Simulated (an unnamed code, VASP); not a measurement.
## C6F: VASP beside the unnamed code

```
CELL_PARAMETERS angstrom
4.93269 0.00000 0.00000
-1.23317 8.78588 0.00000
0.00000 0.00000 22.79071
ATOMIC_POSITIONS crystal
C 0.01970 0.07880 0.17551
C 0.51970 0.07880 0.17551
C 0.27463 0.09850 0.20581
C 0.77463 0.09850 0.20581
C 0.28448 0.13790 0.26642
C 0.78448 0.13790 0.26642
C 0.03930 0.15720 0.29594
C 0.53930 0.15720 0.29594
C 0.04968 0.19872 0.35927
C 0.54968 0.19872 0.35927
C 0.30407 0.21631 0.38571
C 0.80407 0.21631 0.38571
F 0.30407 0.12839 0.47698
F 0.30407 0.30423 0.47698
```

Alike in both runs: task single point; functional PBE; k mesh 6 × 3 × 1; occupations gaussian, width 0.1 eV; no spin polarisation.

|  | VASP | unnamed code |
| --- | --- | --- |
| version | VASP 6.6.1 | unnamed code |
| potentials or method | VASP PAW PBE potentials, release 64 (C, F) | scalar-relativistic, plane waves, PAW |
| plane-wave cutoff (eV) | 520 | 420 |
| valence electrons in the cell | 62 | 62 |

```tsv
	VASP	unnamed code	unnamed code less VASP
gap on the k mesh at the Fermi level (eV)	0.06	0.06	-0.001
least direct gap on the mesh (eV)	0.06	0.06	-0.001
rms of the force components (eV/Å)	0.969	0.956	-0.0131
```

Atom by atom the forces differ by 0.043 eV/Å (rms over components).

How long it took:

|  | VASP | unnamed code |
| --- | --- | --- |
| wall time | not given | 124 s |
| run on | 1 core | 1 thread |
| processor | Intel Xeon 8259CL | Arm Neoverse N1 |
| launch command | `mpirun -np 1 vasp_std > vasp.out` | `dft run input.yaml --threads 1 --pin off --max-ram 3072MiB --backend cpu --events-out ev --progress --plain --runs-dir out` |

Each run was timed once on a shared host, so it is rough. A run may also have computed things that aren't shown. The unnamed code was a development build. These times show the scale of the cost.
